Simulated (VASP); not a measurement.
Al14GeN16 (a cell with a defect), 31 atoms in the cell. The cell holds a defect, 31 atoms: a = 6.260 Å, b = 6.260 Å, c = 10.035 Å, α = 90.00°, β = 90.00°, γ = 120.00°. 

| Item | Value |
| --- | --- |
| Program | VASP 6.6.1 |
| Task | single point |
| Functional | LDA |
| Potentials or basis | VASP PAW LDA potentials, release 64 (Ge_d, N, Al) |
| Cutoff | 520 eV |
| k mesh | 1 × 1 × 1, shifted |
| Occupations | fermi-dirac, width 0.01 eV |
| Spin | no spin polarisation |
| Dipole correction | no |
| Charge | -2 |
| Further INCAR settings | LREAL = Auto; ALGO = Normal; EDIFF = 1e-06; NBANDS = 89; NELECT = 138.0 |

Potentials or basis: VASP PAW LDA potentials, release 64 (Ge_d, N, Al).

Launch:

```sh
$ cat potpaw_LDA.64/Ge_d/POTCAR potpaw_LDA.64/N/POTCAR potpaw_LDA.64/Al/POTCAR > POTCAR
$ mpirun -np 1 vasp_std > vasp.out
```

Hardware: 1 thread of Intel(R) Xeon(R) Processor (Emerald Rapids), with other jobs on the host.

Problem. How long does it take, and how much memory?

Solution. Wall time 11 min on 1 thread of Intel(R) Xeon(R) Processor (Emerald Rapids), with other jobs on the host, peak memory 0.41 GiB. Counts: scf iterations 18, k points 6.
